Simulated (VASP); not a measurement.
A run of VASP 6.6.1:

INCAR

```
  PREC = Accurate
  ENCUT = 400
  EDIFF = 1E-8
  ISMEAR = -1
  SIGMA = 0.08
  LREAL = False
  LASPH = True
  NELM = 120
  ALGO = Normal
  ISIF = 2
  LWAVE = False
  LCHARG = False
  LEFG = True
  NBANDS = 20
  GGA_COMPAT = False
```

KPOINTS

```
regular mesh
0
Gamma
  17 17 9
```

Contents of POSCAR:

```
Tc
1.0
    2.7400001704      0.0000000000      0.0000000000
   -1.3700000852      2.3729097540      0.0000000000
    0.0000000000      0.0000000000      4.4859600000
Tc
2
Direct
    0.3333333333      0.6666666667      0.2500000000
    0.6666666667      0.3333333333      0.7500000000
```

Potentials or basis: VASP PAW LDA potentials, release 64 (Tc_pv).

Command:

```sh
$ cat potpaw_LDA.64/Tc_pv/POTCAR > POTCAR
$ mpirun -np 1 vasp_std > vasp.out
```

Hardware: 1 thread of Intel Xeon 8481C, with other jobs on the host.

Question: Estimate the wall time of this run.

Answer: Run time: 67 s on 1 thread of Intel Xeon 8481C (shared host), peak memory 0.16 GiB. Counts: scf iterations 12, k points 165.
